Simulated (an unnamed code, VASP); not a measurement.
Y3NbO2: VASP beside the unnamed code

```xyz
6
Lattice="3.9131 0.0000 0.0000 -1.9566 3.3889 0.0000 0.0000 0.0000 9.2353" Properties=species:S:1:pos:R:3 pbc="T T T"
Y     0.0000    2.2592    7.1929
Y     1.9566    1.1296    2.0424
Y     0.0000    0.0000    4.6176
Nb    0.0000    0.0000    0.0000
O     0.0000    0.0000    6.9761
O     0.0000    0.0000    2.2592
```

Alike in both runs: functional PBE; k mesh 12 × 12 × 4; occupations gaussian, width 0.1 eV; no spin polarisation.

The unnamed code relaxed the structure, and its values are those at the end. VASP's run is a single point on that final structure, the one shown.

|  | VASP | unnamed code |
| --- | --- | --- |
| version | VASP 6.6.1 | unnamed code |
| potentials or method | VASP PAW PBE potentials, release 64 (Y_sv, Nb_sv, O) | scalar-relativistic, plane waves, PAW |
| plane-wave cutoff (eV) | 520 | 420 |
| valence electrons in the cell | 58 | 58 |

The unnamed code gave:

| Property | Result |
| --- | --- |
| gap on the k mesh at the Fermi level (eV) | none |
| pressure (GPa) | 0.0 |

**Question.** Which values does VASP return?

**Answer.** gap on the k mesh at the Fermi level (eV): none; pressure (GPa): -0.1.

A gap of «none» marks a metal or a gap that the smearing closes.

Time and hardware:

- unnamed code: 41 s of wall time on 1 thread of an Intel Xeon 6975P-C (Granite Rapids), started by `dft run input.yaml --threads 1 --pin off --max-ram 2560MiB --backend cpu --events-out ev --progress --plain --runs-dir out`.

Each time is that of a single run on a shared host, so it is rough. The unnamed code's time covers its whole relaxation, of 5 steps. The unnamed code was a development build. These times show the scale of the cost.
